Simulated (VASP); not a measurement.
The system is PbS.

```
CELL_PARAMETERS angstrom
0.00000 3.30098 3.30098
3.30098 0.00000 3.30098
3.30098 3.30098 0.00000
ATOMIC_POSITIONS crystal
Pb 0.00000 0.00000 0.00000
S 0.25000 0.25000 0.25000
```

Base run:

| Item | Value |
| --- | --- |
| Program | VASP 6.6.1 |
| Functional | r2SCAN |
| Potentials or basis | VASP PAW PBE potentials, release 64 (Pb_d, S) |
| Cutoff | 550 eV |
| k mesh | 4 × 4 × 4 |
| Occupations | gaussian, width 0.01 eV |
| Spin | no spin polarisation |

Its results: band gap on the k mesh 0.95 eV (least direct gap 1.45 eV); pressure 0.0 GPa.

Problem. After a change of settings the same cell gave: band gap on the k mesh 1.29 eV (least direct gap 1.81 eV); pressure 0.0 GPa. Which change was it?
A. functional from r2SCAN to PBE; cutoff from 550 eV to 500 eV; k mesh from 4 × 4 × 4 to 8 × 8 × 8
B. k mesh from 4 × 4 × 4 to 2 × 2 × 2
C. functional from r2SCAN to PBE; cutoff from 550 eV to 500 eV
D. functional from r2SCAN to HSE06; cutoff from 550 eV to 400 eV

Solution. D.

Caveats: the structure was generated, so it needn't be the stable form of PbS; the PAW data sets were made with another functional, which shifts forces and pressure a little; spin-orbit coupling is left out, which moves the levels of the heavy elements.

Timing: 8 timed runs behind this (inputs of 2 atoms) took 6.9 s to 4.3 min of wall time each (median 20 s), on one MPI rank of Intel Xeon Platinum 8375C (Ice Lake). Among them: PBE single point (4 runs), 6.9 to 27 s each; r2SCAN single point (2 runs), 24 to 33 s each; HSE06 single point, 4.3 min. This isn't a like-for-like benchmark. The hosts were shared with other jobs, which can slow a run.
